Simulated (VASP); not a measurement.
Input of a VASP 6.6.1 run:

File INCAR:

```
SYSTEM = InGa3P4
  PREC = Accurate
  ENCUT = 520
  EDIFF = 1E-7
  ISMEAR = 0
  SIGMA = 0.1
  LREAL = .False.
  LASPH = .True.
  NELM = 100
  ALGO = Normal
  ISIF = 2
  LWAVE = .False.
  LCHARG = .False.
  GGA = PE
  NBANDS = 46
```

Contents of KPOINTS:

```
Automatic mesh
0
Gamma
  6 6 6
  0 0 0
```

File POSCAR:

```
InGa3P4
1.0
   -2.6400850307      2.6400850307      5.2586845426
    2.6400850307     -2.6400850307      5.2586845426
    2.6400850307      2.6400850307     -5.2586845426
In Ga P
1 3 4
Direct
    0.0000000000      0.0000000000      0.0000000000
    0.7500000000      0.2500000000      0.5000000000
    0.2500000000      0.7500000000      0.5000000000
    0.5000000000      0.5000000000      0.0000000000
    0.5000000000      0.0000000000      0.5000000000
    0.0000000000      0.5000000000      0.5000000000
    0.2612304769      0.2612304769      0.0000000000
    0.7387695231      0.7387695231      0.0000000000
```

Potentials or basis: VASP PAW PBE potentials, release 64 (In_d, Ga_d, P).

The run is started by

```sh
$ cat potpaw_PBE.64/In_d/POTCAR potpaw_PBE.64/Ga_d/POTCAR potpaw_PBE.64/P/POTCAR > POTCAR
$ mpirun -np 1 vasp_std > vasp.out
```

Problem. Predict the band gap on the k mesh.

Solution. Zero (bands 36 and 37 overlap by 1.94 eV).

Problem. Estimate the largest force.

Solution. 0.004 eV/Å.

Stress tensor (GPa, compression positive):
```
-0.24  0.00  0.00
 0.00 -0.24  0.00
 0.00  0.00 -0.05
```

Caveat: spin-orbit coupling is left out, which moves the levels of the heavy elements.

The PBE single point behind this (8 atoms in its input) took 2.6 min (wall time) on one MPI rank of AMD EPYC 9R45 (Zen 5). The host was shared with other jobs.
